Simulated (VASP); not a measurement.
**Al3Si2F: relaxation of cell and atoms with PBE**

Crystal: Al3Si2F.

```
Al Si F
1.0
     2.56942    1.48346    4.33739
    -2.56942    1.48346    4.33739
     0.00000   -2.96691    4.33739
Al Si F
3 2 1
Direct
  0.58194 0.02022 0.58194
  0.58194 0.58194 0.02022
  0.02022 0.58194 0.58194
  0.23713 0.23713 0.23713
  0.04668 0.04668 0.04668
  0.81139 0.81139 0.81139
```

The cell was generated, and may not be a known phase.

```yaml
Program: VASP 6.6.1
Task: relaxation of cell and atoms
Functional: PBE
Potentials_or_basis: VASP PAW PBE potentials, release 64 (Al, Si, F)
Cutoff: 600 eV
k_mesh: 3 × 3 × 3
Occupations: gaussian, width 0.15 eV
Spin: no spin polarisation
Dipole_correction: no
Further_INCAR_settings: ALGO = Normal; EDIFF = 1e-07; IBRION = 2; EDIFFG = -0.08; NSW = 36; ISIF = 3
```

```
Relaxed volume                        : 20.59 Å³/atom
Relaxed cell                          : a = 5.845 Å, b = 5.845 Å, c = 5.845 Å, α = 54.63°, β = 54.63°, γ = 54.63°
Space group after relaxing (to 0.1 Å) : R3m (No. 160)
Energy gained by relaxing             : 720.7 meV/atom
Ionic steps                           : 25
Pressure after relaxing               : 0.1 GPa
Largest force after relaxing          : 0.060 eV/Å
Band gap on the k mesh                : zero (bands 12 and 13 overlap by 0.43 eV)
```

Forces in eV/Å, atoms in the order of the input:
```
Al   0.011 -0.006 -0.028
Al   0.000  0.013 -0.028
Al  -0.011 -0.006 -0.028
Si   0.000  0.000  0.060
Si   0.000  0.000  0.035
F    0.000  0.000 -0.011
```

Step by step:
| step | energy change (eV) | largest force (eV/Å) | pressure (GPa) | volume (Å³) |
| --- | --- | --- | --- | --- |
| 1 | 0.0000 | 9.0013 | 22.73 | 99.19 |
| 2 | -2.2710 | 2.5980 | -4.41 | 136.64 |
| 3 | -3.8920 | 1.1954 | -1.41 | 116.19 |
| 4 | -3.8967 | 1.1955 | -1.20 | 115.76 |
| 5 | -3.8995 | 1.1955 | -0.85 | 115.08 |
| 6 | -4.0041 | 0.8125 | -0.14 | 113.79 |
| 7 | -4.0329 | 0.2451 | 0.75 | 112.69 |
| 8 | -4.0331 | 0.3010 | 0.67 | 112.78 |
| 9 | -4.0514 | 0.2576 | 0.23 | 113.91 |
| 10 | -4.0807 | 0.3759 | -0.94 | 117.37 |
| 11 | -4.0951 | 0.3040 | -0.79 | 117.33 |
| 12 | -4.1322 | 0.3092 | -0.30 | 117.21 |
| 13 | -4.1746 | 0.5588 | 0.89 | 116.87 |
| 14 | -4.1765 | 0.6754 | 1.42 | 116.71 |
| 15 | -4.1855 | 0.6766 | 1.42 | 117.05 |
| 16 | -4.2069 | 0.6610 | 1.45 | 118.06 |
| 17 | -4.2088 | 0.5558 | 1.57 | 120.00 |
| 18 | -4.2163 | 0.6180 | 1.51 | 119.04 |
| 19 | -4.2388 | 0.4768 | 0.97 | 120.07 |
| 20 | -4.2667 | 0.4913 | -0.42 | 123.03 |
| 21 | -4.2768 | 0.4515 | -0.35 | 122.97 |
| 22 | -4.3002 | 0.3334 | -0.11 | 122.80 |
| 23 | -4.3185 | 0.1965 | 0.50 | 122.46 |
| 24 | -4.3239 | 0.1014 | -0.01 | 123.80 |
| 25 | -4.3242 | 0.0596 | 0.07 | 123.55 |

Final structure:
```xyz
6
Lattice="2.6823 1.5486 4.9573 -2.6823 1.5486 4.9573 0.0000 -3.0973 4.9573" Properties=species:S:1:pos:R:3 pbc="T T T"
Al    1.3368   -0.7718    5.6298
Al    0.0000    1.5436    5.6298
Al   -1.3368   -0.7718    5.6298
Si    0.0000    0.0000    3.6620
Si    0.0000    0.0000    1.3251
F     0.0000    0.0000   12.0210
```

Levels at points of the mesh, in eV from the Fermi level:
```
           k point  band 9  band 10  band 11  band 12  band 13  band 14  band 15  band 16
(0.00, 0.00, 0.00)   -3.04    -1.88    -1.65    -1.65    -0.44     0.83     0.83     3.55
```

Run time: 7.9 min on 1 thread of Intel(R) Xeon(R) Processor (Emerald Rapids) (shared host), peak memory 0.26 GiB.

Caveat: the k points lie up to 0.47 Å⁻¹ apart in the final cell; the volume moved by over 15 % at a fixed basis, so the end points are rough; semilocal functionals underestimate gaps, and a narrow one can read as zero; the relaxation stopped at a loose force limit of 0.08 eV/Å, so its end isn't a converged minimum.
